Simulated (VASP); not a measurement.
Set up this calculation in VASP 6.6.1, as the native input.

```
Task                   : single point
Functional             : PBE
Potentials or basis    : VASP PAW PBE potentials, release 64 (Zn, O)
Cutoff                 : 600 eV
k mesh                 : 12 × 12 × 8
Occupations            : gaussian, width 0.05 eV
Spin                   : no spin polarisation
Dipole correction      : no
Further INCAR settings : ALGO = Normal; EDIFF = 1e-06; NBANDS = 26
```

The structure of ZnO lies in POSCAR:

```
ZnO
1.0
    3.2493988647      0.0000000000      0.0000000000
   -1.6246994323      2.8140619638      0.0000000000
    0.0000000000      0.0000000000      5.2038002255
Zn O
2 2
Direct
    0.3333333333      0.6666666667      0.0000000000
    0.6666666667      0.3333333333      0.5000000000
    0.3333333333      0.6666666667      0.3821000000
    0.6666666667      0.3333333333      0.8821000000
```

The input as run:

INCAR

```
ALGO = Normal ; EDIFF = 1E-6
ENCUT = 600 ; GGA = PE
GGA_COMPAT = F ; ISIF = 2
ISMEAR = 0 ; LASPH = T
LCHARG = F ; LREAL = F
LWAVE = F ; NBANDS = 26
NELM = 120 ; PREC = Accurate
SIGMA = 0.05
```

KPOINTS

```
k-points
0
Gamma
  12 12 8
```

Potentials or basis: VASP PAW PBE potentials, release 64 (Zn, O).

Run with:

```sh
$ cat potpaw_PBE.64/Zn/POTCAR potpaw_PBE.64/O/POTCAR > POTCAR
$ mpirun -np 1 vasp_std > vasp.out
```

Results of the run:

```yaml
Pressure: 5.9 GPa
Largest_force: 0.032 eV/Å
Band_gap_on_the_k_mesh: 0.79 eV
```

Caveat: the cell stands under pressure; semilocal functionals underestimate gaps, and a narrow one can read as zero.

It took 4.1 min on 1 thread of Intel Xeon 8259CL (shared host), peak memory 0.25 GiB.
